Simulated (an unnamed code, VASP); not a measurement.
AgCl: VASP beside the unnamed code

```
Ag Cl
1.0
     1.83272   -5.44316    0.00000
     1.83272    5.44316    0.00000
     0.00000    0.00000    3.84393
Ag Cl
2 2
Cartesian
  1.8327 -1.1261 0.9610
  1.8327 1.1261 2.8829
  1.8327 3.9784 2.8829
  1.8327 -3.9784 0.9610
```

Alike in both runs: task single point; functional PBE; k mesh 8 × 8 × 7; occupations fermi-dirac, width 0.05 eV; no spin polarisation.

|  | VASP | unnamed code |
| --- | --- | --- |
| version | VASP 6.6.1 | unnamed code |
| potentials or method | VASP PAW PBE potentials, release 64 (Ag, Cl) | unnamed-code PAW |
| plane-wave cutoff (eV) | 520 | 420 |
| valence electrons in the cell | 36 | 52 |

The unnamed code gave:

- gap on the k mesh at the Fermi level (eV): 0.46
- least direct gap on the mesh (eV): 2.10
- pressure (GPa): 5.7
- traceless stress, the component that is largest in VASP (GPa): -0.82
- rms of the force components (eV/Å): 0.026

Q: What did VASP give for the same quantities?

A: gap on the k mesh at the Fermi level (eV): 0.46; least direct gap on the mesh (eV): 2.10; pressure (GPa): 5.5; traceless stress, the component that is largest in VASP (GPa): -0.77; rms of the force components (eV/Å): 0.024.

Atom by atom the forces differ by 0.002 eV/Å (rms over components). VASP's potentials hold 36 valence electrons a cell and the unnamed code's 52, so a difference there can come from the potentials and not from the codes.

Noted on the unnamed code's run: odd divisions of the mesh miss points on the zone boundary, where band edges often lie, so the gap on the mesh can be too wide.

Cost of the runs:

- unnamed code: 3.5 s of wall time on 2 threads of an Arm Neoverse V2, started by `dft run input.yaml --threads 2 --pin off --max-ram 5120MiB --backend cpu --events-out ev --progress --plain --runs-dir out`.

Each time is that of a single run on a shared host, so it is rough. A run may also have computed things that aren't shown. The unnamed code was a development build. These times show the scale of the cost.
